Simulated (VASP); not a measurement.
Runs of VASP 6.6.1 on SrIr2. The structure is that of space group Fd-3m (No. 227), or close to it. The cells are those of the table. 

```csv
cell,gap on the mesh (eV),pressure (GPa)
"a = 5.347 Å, angles 60.0°, 6 atoms",none,6.2
"a = 5.234 Å, angles 60.0°, 6 atoms",none,20.8
"a = 5.508 Å, angles 60.0°, 6 atoms",none,-8.0
"a = 5.291 Å, angles 60.0°, 6 atoms",none,(a)
"a = 5.176 Å, angles 60.0°, 6 atoms",none,30.2
"a = 5.576 Å, angles 60.0°, 6 atoms",none,-12.3
"a = 5.455 Å, angles 60.0°, 6 atoms",none,(b)
"a = 5.402 Å, angles 60.0°, 6 atoms",none,(c)
```

Alike in all rows: task single point; level PBEsol; potentials or basis VASP PAW PBE potentials, release 64 (Sr_sv, Ir); no spin polarisation; k mesh 8 × 8 × 8; cutoff (eV) 520; smearing gaussian 0.1 eV.

**Question.** Estimate the missing entries.

**Answer.** (a) 12.8; (b) -4.1; (c) 0.6.

Caveats: the PAW data sets were made with another functional, which shifts forces and pressure a little; spin-orbit coupling is left out, which moves the levels of the heavy elements; the cell stands under pressure (at least some runs); the cell stands under tension (at least some runs).

A k mesh can miss the band edges, and the runs leave out spin-orbit coupling on Ir, Sr.

A gap of «none» marks levels without a gap at the run's occupations.

Cost: 8 timed runs behind this (PBEsol single point; inputs of 6 atoms) took 2.3 to 5.7 min of wall time each (median 4.3 min), on one MPI rank of virtual AMD Turin. Launch command: `mpirun -np 1 vasp_std > vasp.out`. The hosts were shared with other jobs, which can slow a run.
